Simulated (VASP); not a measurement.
The system is Pr.

```xyz
1
Lattice="-2.1945 2.1945 1.8859 2.1945 -2.1945 1.8859 2.1945 2.1945 -1.8859" Properties=species:S:1:pos:R:3 pbc="T T T"
Pr    0.0000    0.0000    0.0000
```

Base run:

| Quantity | Value |
| --- | --- |
| Program | VASP 6.6.1 |
| Functional | PBE |
| Potentials or basis | VASP PAW PBE potentials, release 64 (Pr) |
| Cutoff | 600 eV |
| k mesh | 9 × 9 × 9 |
| Occupations | fermi-dirac, width 0.05 eV |
| Spin | collinear spin, ferromagnetic start |
| Starting moments | [-1.5] μB |

Its results: pressure -1.6 GPa.

**Question.** The run is repeated on the same cell with these changes: spin from collinear spin, ferromagnetic start to no spin polarisation; further incar settings from ALGO = Normal; EDIFF = 1e-06; NBANDS = 16 to ALGO = Normal; EDIFF = 1e-06; NBANDS = 12. What comes out?

**Answer.** Pressure -6.7 GPa.

Caveats: the magnetic or orbital state may not be the lowest (at least some runs); the cell stands under tension (at least some runs).

Of two timed runs behind this (PBE single point), the shorter took 68 s of wall time and the longer 4 min, on one MPI rank of AMD EPYC 7R43 (Zen 3). Launch command: `mpirun -np 1 vasp_std > vasp.out`. The hosts were shared with other jobs.
